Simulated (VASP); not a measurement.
Input of a VASP 6.6.1 run:

POSCAR

```
AlGaN2
1.0
    3.0129853682      0.0000000000      0.0000000000
    0.0000000000      3.1262686225      0.0000000000
    0.0000000000      0.0000000000      4.5223077171
Al Ga N
1 1 2
Direct
    0.5000000000      0.5000000000      0.5023640375
    0.0000000000      0.0000000000      0.0029460647
    0.5000000000      0.0000000000      0.7369978755
    0.0000000000      0.5000000000      0.2576920223
```

Contents of INCAR.step1:

```
SYSTEM = AlGaN2
  PREC = Accurate
  ENCUT = 520
  ISMEAR = 0
  SIGMA = 0.02
  LREAL = .FALSE.
  LASPH = .TRUE.
  NELM = 60
  NBANDS = 21
  GGA = PE
  ALGO = Normal
  EDIFF = 1E-4
  LWAVE = .TRUE.
  LCHARG = .FALSE.
```

INCAR.step2

```
SYSTEM = AlGaN2
  PREC = Accurate
  ENCUT = 520
  EDIFF = 1E-6
  ISMEAR = 0
  SIGMA = 0.02
  LREAL = .FALSE.
  LASPH = .TRUE.
  NELM = 60
  ALGO = Normal
  ISIF = 2
  LWAVE = .FALSE.
  LCHARG = .FALSE.
  METAGGA = R2SCAN
  LMIXTAU = .TRUE.
  NBANDS = 21
  ISTART = 1
```

The input KPOINTS:

```
regular mesh
0
G
  8 8 6
  0 0 0
```

Potentials or basis: VASP PAW PBE potentials, release 64 (Al, Ga_d, N).

Launch:

```bash
$ cat potpaw_PBE.64/Al/POTCAR potpaw_PBE.64/Ga_d/POTCAR potpaw_PBE.64/N/POTCAR > POTCAR
$ cp INCAR.step1 INCAR
$ mpirun -np 1 vasp_std > vasp.out
$ cp INCAR.step2 INCAR
$ mpirun -np 1 vasp_std > vasp.out
```

(1) Estimate the pressure.

(2) What does it give for the largest force?

(3) Estimate the band gap on the k mesh.

Results:

(1) 5.1 GPa.

(2) 0.104 eV/Å.

(3) 3.27 eV.

Caveat: the cell differs from its parent crystal (uniaxial strain along a: -4.0 %, then relaxed in part); the stress differs along the axes, from 0 to 15 GPa; the PAW data sets were made with another functional, which shifts forces and pressure a little.

Time and hardware: the r2SCAN single point behind this (4 atoms in its input) took 5.2 min of wall time on one MPI rank of Intel Xeon 8259CL. The host was shared, so the time is rough.
